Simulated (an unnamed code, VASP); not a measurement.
Two plane-wave programs on Li

Contents of INCAR:

```
SYSTEM = Li
PREC     = Accurate       ! precision mode
ENCUT    = 750            ! plane-wave cutoff, eV
EDIFF    = 1E-6           ! SCF threshold, eV
ISMEAR   = -1             ! smearing method
SIGMA    = 0.1            ! smearing width, eV
LREAL    = .False.        ! projectors in reciprocal space
LASPH    = .True.         ! aspherical terms in the spheres
NELM     = 120            ! most SCF steps
ALGO     = Normal         ! electronic algorithm
ISIF     = 2              ! what is computed and relaxed
LWAVE    = .False.        ! write WAVECAR
LCHARG   = .False.        ! write CHGCAR
GGA      = PS             ! functional
NBANDS   = 8              ! bands
GGA_COMPAT= .False.
```

KPOINTS

```
Automatic mesh
0
Gamma
  10 10 10
  0 0 0
```

POSCAR

```
Li
1.0
    0.0000000000      2.2020000000      2.2020000000
    2.2020000000      0.0000000000      2.2020000000
    2.2020000000      2.2020000000      0.0000000000
Li
1
Direct
    0.0000000000      0.0000000000      0.0000000000
```

Input for the unnamed code:

```yaml
crystal:
  lattice:
    - [0.0, 2.202, 2.202]
    - [2.202, 0.0, 2.202]
    - [2.202, 2.202, 0.0]
  atoms:
    - { symbol: Li, position: [0.0, 0.0, 0.0] }
basis:
  ecutwfc: 500.0
kpoints:
  mp_grid:
    grid: [10, 10, 10]
    shift: [0.0, 0.0, 0.0]
hamiltonian:
  xc: pbesol
scf:
  occupations:
    method: fermi_dirac
    width: 0.1
output:
  forces: true
  stress: true
```

Alike in both runs: task single point; functional PBEsol; k mesh 10 × 10 × 10; occupations fermi-dirac, width 0.1 eV; no spin polarisation.

|  | VASP | unnamed code |
| --- | --- | --- |
| version | VASP 6.6.1 | unnamed code |
| potentials or method | VASP PAW PBE potentials, release 64 (Li_sv), cutoff 750 eV | plane waves, PAW |
| valence electrons in the cell | 3 | 3 |

```csv
,VASP,unnamed code,unnamed code less VASP
pressure (GPa),-0.8,-0.7,+0.10
```

VASP's potentials were made for PBE, not for PBEsol. With one functional, cell and mesh, what is left measures potentials, basis and numerics.
